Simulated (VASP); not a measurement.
# BAs in VASP: single point with r2SCAN

Aim: the single point of BAs with r2SCAN.

Program: VASP 6.6.1. These are calculated values, not measurements. Logs are shortened: lines on timing, memory, paths and dates and some standing lists are left out, and cuts for length are marked.

### Step 1. The cell of the first run

The cell holds a sheet with vacuum, 2 atoms: a = 3.375 Å, b = 3.375 Å, c = 16.000 Å, α = 90.00°, β = 90.00°, γ = 120.00°.

### Step 2. Single point, r2SCAN

Input file POSCAR:

```
BAs
1.0
    3.3751406870      0.0000000000      0.0000000000
   -1.6875703435      2.9229575763      0.0000000000
    0.0000000000      0.0000000000     16.0000000000
B As
1 1
Direct
    0.3333333333      0.6666666667      0.5000000000
    0.6666666667      0.3333333333      0.5000000000
```

Input file INCAR.step1:

```
SYSTEM = BAs
PREC     = Accurate       ! precision mode
ENCUT    = 460            ! plane-wave cutoff, eV
ISMEAR   = 0              ! smearing method
SIGMA    = 0.03           ! smearing width, eV
LREAL    = .FALSE.        ! projectors in reciprocal space
LASPH    = .TRUE.         ! aspherical terms in the spheres
NELM     = 120            ! most SCF steps
LDIPOL   = .TRUE.       
IDIPOL   = 3            
DIPOL    = 0.5 0.5 0.500
NBANDS   = 11             ! bands
GGA      = PE             ! functional
ALGO     = Normal         ! electronic algorithm
EDIFF    = 1E-5           ! SCF threshold, eV
LWAVE    = .TRUE.         ! write WAVECAR
LCHARG   = .FALSE.        ! write CHGCAR
GGA_COMPAT= .FALSE.      
NELMDL   = -8
```

Input file INCAR.step2:

```
SYSTEM = BAs
PREC     = Accurate       ! precision mode
ENCUT    = 460            ! plane-wave cutoff, eV
EDIFF    = 1E-6           ! SCF threshold, eV
ISMEAR   = 0              ! smearing method
SIGMA    = 0.03           ! smearing width, eV
LREAL    = .FALSE.        ! projectors in reciprocal space
LASPH    = .TRUE.         ! aspherical terms in the spheres
NELM     = 120            ! most SCF steps
ALGO     = Normal         ! electronic algorithm
ISIF     = 2              ! what is computed and relaxed
LWAVE    = .FALSE.        ! write WAVECAR
LCHARG   = .TRUE.         ! write CHGCAR
LDIPOL   = .TRUE.       
IDIPOL   = 3            
DIPOL    = 0.5 0.5 0.500
METAGGA  = R2SCAN         ! meta-GGA
LMIXTAU  = .TRUE.       
LELF     = .TRUE.         ! ELF
LVHAR    = .TRUE.       
LVACPOTAV= .TRUE.       
NBANDS   = 11             ! bands
ISTART   = 1            
GGA_COMPAT= .FALSE.
```

Input file KPOINTS:

```
Automatic mesh
0
G
  12 12 1
  0 0 0
```

Potentials or basis: VASP PAW PBE potentials, release 64 (B, As).

The run is started by

```console
$ cat potpaw_PBE.64/B/POTCAR potpaw_PBE.64/As/POTCAR > POTCAR
$ cp INCAR.step1 INCAR
$ mpirun -np 1 vasp_std > vasp.out
$ cp INCAR.step2 INCAR
$ mpirun -np 1 vasp_std > vasp.out
```

OUTCAR:

```text
SYSTEM = BAs
   PREC = Accurate
   ENCUT = 460
   EDIFF = 1E-6
   ISMEAR = 0
   LREAL = .FALSE.
   LASPH = .TRUE.
   NELM = 120
   ISIF = 2
   METAGGA = R2SCAN
   ISTART = 1

 ion  position               nearest neighbor table
   1  0.333  0.667  0.500-   2 1.95   2 1.95   2 1.95
   2  0.667  0.333  0.500-   1 1.95   1 1.95   1 1.95

  LATTYP: Found a hexagonal cell.
 ALAT       =     3.3751406870
 C/A-ratio  =     4.7405431310

  Lattice vectors:

 A1 = (   3.3751406870,   0.0000000000,   0.0000000000)
 A2 = (  -1.6875703435,   2.9229575763,   0.0000000000)
 A3 = (   0.0000000000,   0.0000000000,  16.0000000000)

Analysis of symmetry for initial positions (statically):
=====================================================================
 Subroutine PRICEL returns:
 Original cell was already a primitive cell.

 Routine SETGRP: Setting up the symmetry group for a
 hexagonal supercell.

 Subroutine GETGRP returns: Found 12 space group operations
 (whereof 12 operations were pure point group operations)
 out of a pool of 24 trial point group operations.

The static configuration has the point symmetry D_3h.

Analysis of symmetry for dynamics (positions and initial velocities):
=====================================================================
 Subroutine PRICEL returns:
 Original cell was already a primitive cell.

 Routine SETGRP: Setting up the symmetry group for a
 hexagonal supercell.

 Subroutine GETGRP returns: Found 12 space group operations
 (whereof 12 operations were pure point group operations)
 out of a pool of 24 trial point group operations.

The dynamic configuration has the point symmetry D_3h.

 Subroutine INISYM returns: Found 12 space group operations
 (whereof 12 operations are pure point group operations),
 and found     1 'primitive' translations

----------------------------------------------------------------------------------------

                                     Primitive cell

  volume of cell :     157.8463

  direct lattice vectors                    reciprocal lattice vectors
     3.375140687  0.000000000  0.000000000     0.296283946  0.171059616  0.000000000
    -1.687570344  2.922957576  0.000000000     0.000000000  0.342119232  0.000000000
     0.000000000  0.000000000 16.000000000     0.000000000  0.000000000  0.062500000

  length of vectors
     3.375140687  3.375140687 16.000000000     0.342119232  0.342119232  0.062500000

  position of ions in fractional coordinates (direct lattice)
     0.333333333  0.666666667  0.500000000
     0.666666667  0.333333333  0.500000000

  ion indices of the primitive-cell ions
   primitive index   ion index
                 1           1
                 2           2

----------------------------------------------------------------------------------------

 KPOINTS: Automatic mesh

Automatic generation of k-mesh.
 Grid dimensions read from file:
 generate k-points for:   12   12    1

 Generating k-lattice:

  Cartesian coordinates                     Fractional coordinates (reciprocal lattice)
     0.024690329  0.014254968  0.000000000     0.083333333  0.000000000  0.000000000
     0.000000000  0.028509936  0.000000000     0.000000000  0.083333333  0.000000000
     0.000000000  0.000000000  0.062500000     0.000000000  0.000000000  1.000000000

  Length of vectors
     0.028509936  0.028509936  0.062500000

  Shift w.r.t. Gamma in fractional coordinates (k-lattice)
     0.000000000  0.000000000  0.000000000

 Subroutine IBZKPT returns following result:
 ===========================================

 Found     19 irreducible k-points:

 Following reciprocal coordinates:
            Coordinates               Weight
  0.000000  0.000000  0.000000      1.000000
  0.083333  0.000000  0.000000      6.000000
  0.166667  0.000000  0.000000      6.000000
  0.250000  0.000000  0.000000      6.000000
  0.333333  0.000000  0.000000      6.000000
  0.416667  0.000000  0.000000      6.000000
[... 11 lines left out ...]
  0.333333  0.250000  0.000000     12.000000
  0.333333  0.333333  0.000000      2.000000
   k-points           NKPTS =     19   k-points in BZ     NKDIM =     19   number of bands    NBANDS=     11
   number of dos      NEDOS =    301   number of ions     NIONS =      2
   total plane-waves  NPLWV =  64512
   dimension x,y,z NGX =    24 NGY =   24 NGZ =  112
   dimension x,y,z NGXF=    48 NGYF=   48 NGZF=  224
   ions per type =               1   1
   NGX,Y,Z   is equivalent  to a cutoff of  11.82, 11.82, 11.64 a.u.
   NGXF,Y,Z  is equivalent  to a cutoff of  23.64, 23.64, 23.27 a.u.
 SYSTEM =  BAs
   PREC   = accura    normal or accurate (medium, high low for compatibility)
   ISTART =      1    job   : 0-new  1-cont  2-samecut
   ICHARG =      0    charge: 1-file 2-atom 10-const
   ISPIN  =      1    spin polarized calculation?
   LNONCOLLINEAR =      F non collinear calculations
   LSORBIT =      F    spin-orbit coupling
   LASPH  =      T    aspherical Exc in radial PAW
   ENCUT  =  460.0 eV  33.81 Ry    5.81 a.u.   5.90  5.90 27.98*2*pi/ulx,y,z
   NELM   =    120;   NELMIN=  2; NELMDL=  0     # of ELM steps
   EDIFF  = 0.1E-05   stopping-criterion for ELM
   LREAL  =      F    real-space projection
   EDIFFG = 0.1E-04   stopping-criterion for IOM
   NSW    =      0    number of steps for IOM
   IBRION =     -1    ionic relax: 0-MD 1-quasi-New 2-CG
   NFREE  =      0    steps in history (QN), initial steepest desc. (CG)
   ISIF   =      2    stress and relaxation
   ISYM   =      2    0-nonsym 1-usesym 2-fastsym
   POTIM  = 0.5000    time-step for ionic-motion
   TEBEG  =    0.0;   TEEND  =   0.0 temperature during run
   PSTRESS=    0.0 pullay stress
   NELECT =       8.0000    total number of electrons
   NUPDOWN=      -1.0000    fix difference up-down
   EMIN   =  10.00;   EMAX   =-10.00  energy-range for DOS
   EFERMI =   0.00;   METHOD = LEGACY
   ISMEAR =     0;   SIGMA  =   0.03  broadening in eV -4-tet -1-fermi 0-gaus
   EFERMI_NEDOS =   21; number of points for ismear=-14 and -15
   IALGO  =     38    algorithm
   IMIX   =      4    mixing-type and parameters
     AMIX     =   0.40;   BMIX     =  1.00
     AMIX_MAG =   1.60;   BMIX_MAG =  1.00
  volume/ion in A,a.u.               =      78.92       532.60
  Fermi-wavevector in a.u.,A,eV,Ry     =   0.605843  1.144877  4.993959  0.367046
  Thomas-Fermi vector in A             =   1.659717
   LORBIT       =      0    0 simple, 1 ext, 2 COOP (PROOUT), +10 PAW based schemes
   METAGGA = R2SCAN    functional components
   LHFCALC =     F    Hartree Fock is set to
   AEXX    =    0.0000 exact exchange contribution
   IVDW    =     0    specifies the selected vdW correction
   LEPSILON=     F    determine dielectric tensor
   LRPA    =     F    only Hartree local field effects (RPA)
 non-spin polarized calculation
 Gauss-broadening in eV      SIGMA  =   0.03
  energy-cutoff  :      460.00
  volume of cell :      157.85
 maximum number of plane-waves:      3572
 NGX is ok and might be reduce to    24

 number of electron       8.0000001 magnetization

 dipolmoment           0.000000      0.000000     -0.000000 electrons x Angstroem

 Free energy of the ion-electron system (eV)
  ---------------------------------------------------
  ext. energy  EPLUGINS =         0.00000000
  ---------------------------------------------------
  free energy    TOTEN  =       -21.41402192 eV

  energy without entropy =      -21.41402192  energy(sigma->0) =      -21.41402192

 E-fermi :  -3.0811     XC(G=0):  -2.6386

 val. band max:       -3.2534017383   @ k =   0.3333   0.3333   0.0000
 cond. band min:      -2.2657989867   @ k =   0.3333   0.3333   0.0000
 fundamental gap:      0.9876027516
 Fermi energy:        -3.0810970164

 k-point     1 :       0.0000    0.0000    0.0000
  band No.  band energies     occupation
      1     -17.7602      2.00000
      2      -7.3774      2.00000
      3      -4.8193      2.00000
      4      -4.8193      2.00000
      5       0.8094      0.00000
      6       1.1668      0.00000
      7       1.9011      0.00000
      8       1.9011      0.00000
      9       2.0369      0.00000
     10       2.2862      0.00000
     11       4.1446      0.00000

 k-point     2 :       0.0833    0.0000    0.0000
  band No.  band energies     occupation
      1     -17.6573      2.00000
      2      -7.2615      2.00000
      3      -5.4827      2.00000
      4      -5.0434      2.00000
      5       0.9414      0.00000
      6       1.2411      0.00000
      7       2.1559      0.00000
      8       2.2483      0.00000
      9       2.3493      0.00000
     10       2.4355      0.00000
     11       4.2000      0.00000

 k-point     3 :       0.1667    0.0000    0.0000
  band No.  band energies     occupation
      1     -17.3522      2.00000
      2      -6.9358      2.00000
      3      -6.9168      2.00000
      4      -5.5623      2.00000
      5       0.8017      0.00000
      6       1.3972      0.00000
      7       2.5026      0.00000
      8       2.7537      0.00000
      9       3.4763      0.00000
     10       3.5349      0.00000
     11       3.6215      0.00000

 k-point     4 :       0.2500    0.0000    0.0000
  band No.  band energies     occupation
      1     -16.8576      2.00000
      2      -8.5746      2.00000
      3      -6.3557      2.00000
      4      -6.1324      2.00000
      5       0.3374      0.00000
      6       1.9456      0.00000
      7       1.9883      0.00000
      8       3.1462      0.00000
      9       3.3648      0.00000
     10       5.1255      0.00000
     11       5.2673      0.00000

 k-point     5 :       0.3333    0.0000    0.0000
  band No.  band energies     occupation
      1     -16.2094      2.00000
      2     -10.1246      2.00000
      3      -6.6048      2.00000
      4      -5.6104      2.00000
      5      -0.0611      0.00000
      6       0.4155      0.00000
      7       2.8231      0.00000
      8       3.9639      0.00000
      9       4.2132      0.00000
     10       6.0206      0.00000
     11       6.2125      0.00000
[... 141 lines left out ...]
 k-point    16 :       0.4167    0.1667    0.0000
  band No.  band energies     occupation
      1     -14.9372      2.00000
      2     -11.7692      2.00000
      3      -8.3525      2.00000
      4      -3.9686      2.00000
      5      -1.7141      0.00000
      6       1.6330      0.00000
      7       4.6555      0.00000
      8       5.0962      0.00000
      9       5.7921      0.00000
     10       6.7855      0.00000
     11       6.8696      0.00000

 k-point    17 :       0.2500    0.2500    0.0000
  band No.  band energies     occupation
      1     -15.3148      2.00000
      2     -10.9698      2.00000
      3      -8.6639      2.00000
      4      -4.5045      2.00000
      5      -0.9125      0.00000
      6       2.9610      0.00000
      7       4.1156      0.00000
      8       4.3111      0.00000
      9       4.7711      0.00000
     10       5.5774      0.00000
     11       5.6595      0.00000

 k-point    18 :       0.3333    0.2500    0.0000
  band No.  band energies     occupation
      1     -14.8066      2.00000
      2     -11.5619      2.00000
      3      -9.1271      2.00000
      4      -3.7334      2.00000
      5      -1.8061      0.00000
      6       3.2259      0.00000
      7       3.9471      0.00000
      8       5.1277      0.00000
      9       5.9445      0.00000
     10       6.7065      0.00000
     11       6.7819      0.00000

 k-point    19 :       0.3333    0.3333    0.0000
  band No.  band energies     occupation
      1     -14.6003      2.00000
      2     -11.6464      2.00000
      3      -9.5070      2.00000
      4      -3.2534      2.00000
      5      -2.2658      0.00000
      6       3.6308      0.00000
      7       3.9399      0.00000
      8       5.8482      0.00000
      9       6.5810      0.00000
     10       7.0489      0.00000
     11       7.3412      0.00000

------------------------ aborting loop because EDIFF is reached ----------------------------------------

  FORCE on cell =-STRESS in cart. coord.  units (eV):
  Direction    XX          YY          ZZ          XY          YZ          ZX
  --------------------------------------------------------------------------------------
  -------------------------------------------------------------------------------------
  Total       -0.1939751     -0.1939751     -0.0083294      0.0000000      0.0000000     -0.0000000
  in kB       -1.9688931     -1.9688931     -0.0845458      0.0000000      0.0000000     -0.0000000
  external PRESSURE =      -1.3407774 kB  Pullay stress =       0.0000000 kB

 VOLUME and BASIS-vectors are now :
 -----------------------------------------------------------------------------
  energy-cutoff  :      460.00
  volume of cell :      157.85
      direct lattice vectors                 reciprocal lattice vectors
     3.375140687  0.000000000  0.000000000     0.296283946  0.171059616  0.000000000
    -1.687570344  2.922957576  0.000000000     0.000000000  0.342119232  0.000000000
     0.000000000  0.000000000 16.000000000     0.000000000  0.000000000  0.062500000

 POSITION                                       TOTAL-FORCE (eV/Angst)
 -----------------------------------------------------------------------------------
     -0.00000      1.94864      8.00000        -0.000000      0.000000      0.000000
      1.68757      0.97432      8.00000         0.000000     -0.000000      0.000000
 -----------------------------------------------------------------------------------
    total drift:                               -0.000001      0.000001     -0.000000

  FREE ENERGIE OF THE ION-ELECTRON SYSTEM (eV)
  ---------------------------------------------------
  free  energy   TOTEN  =       -21.4140219230 eV

  energy  without entropy=      -21.4140219230  energy(sigma->0) =      -21.41402192

 vacuum level on the upper side and lower side of the slab         1.845         1.845
```

It took 94 s on 1 thread of Intel Xeon 8259CL, shared host; peak memory 0.27 GiB.

What came out:

```yaml
Free_energy: -21.4140 eV
Band_gap_on_the_k_mesh: 0.99 eV
```

Levels at points of the mesh, in eV from the valence-band top:
```csv
k point,band 2,band 3,band 4,band 5,band 6,band 7
"(0.00, 0.00, 0.00)",-4.12,-1.57,-1.57,4.06,4.42,5.15
"(0.50, 0.00, 0.00)",-8.68,-3.76,-1.06,1.68,2.85,8.11
```

Caveat: the PAW data sets were made with another functional, which shifts forces and pressure a little.
